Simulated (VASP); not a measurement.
Input of a VASP 6.6.1 run:

The input INCAR:

```
SYSTEM = Be7Te
PREC = Accurate ; ENCUT = 520
EDIFF = 1E-6 ; ISMEAR = 0
SIGMA = 0.2 ; LREAL = Auto
LASPH = .True. ; NELM = 80
ALGO = Normal ; ISIF = 2
LWAVE = .False. ; LCHARG = .False.
GGA = PE ; NBANDS = 34
```

KPOINTS

```
regular mesh
0
Gamma
  5 5 2
  0 0 0
```

File POSCAR:

```
Be7Te
1.0
    3.8765758959      0.0000000000      0.0000000000
   -1.9382879479      3.3572132055      0.0000000000
    0.0000000000      0.0000000000     14.3068236271
Be Te
14 2
Direct
    0.0055126718      0.3399793056      0.1907416784
    0.3333333333      0.6666666667      0.3231617680
    0.6600206944      0.6655333662      0.1907416784
    0.3344666338     -0.0055126718      0.1907416784
    0.6655333662      0.0055126718      0.8092583216
    0.6666666667      0.3333333333      0.6768382320
   -0.0055126718      0.6600206944      0.8092583216
    0.3399793056      0.3344666338      0.8092583216
    0.3338916413      0.0002568576      0.9367119521
    0.0002568576      0.6663652163      0.0632880479
    0.3336347837      0.3338916413      0.0632880479
   -0.0002568576      0.3336347837      0.9367119521
    0.6661083587     -0.0002568576      0.0632880479
    0.6663652163      0.6661083587      0.9367119521
    0.0000000000      0.0000000000      0.6096910002
    0.0000000000      0.0000000000      0.3903089998
```

Potentials or basis: VASP PAW PBE potentials, release 64 (Be, Te).

Run with:

```bash
$ cat potpaw_PBE.64/Be/POTCAR potpaw_PBE.64/Te/POTCAR > POTCAR
$ mpirun -np 1 vasp_std > vasp.out
```

Predict the largest force.

0.063 eV/Å.

Estimate the pressure.

0.0 GPa.

Forces on the atoms (eV/Å):
```
Be  -0.049 -0.005 -0.016
Be   0.000  0.000 -0.001
Be   0.029 -0.040 -0.016
Be   0.020  0.045 -0.016
Be  -0.020 -0.045  0.016
Be   0.000  0.000  0.001
Be   0.049  0.005  0.016
Be  -0.029  0.040  0.016
Be   0.021  0.001  0.059
Be   0.012 -0.018 -0.059
Be   0.010  0.019 -0.059
Be  -0.012  0.018  0.059
Be  -0.021 -0.001 -0.059
Be  -0.010 -0.019  0.059
Te   0.000  0.000  0.020
Te   0.000  0.000 -0.020
```

Caveat: the k points lie up to 0.37 Å⁻¹ apart.

The PBE single point behind this (16 atoms in its input) took 82 s on one MPI rank of Intel Xeon Platinum 8488C (Sapphire Rapids). The host was shared with other jobs, which can slow a run.
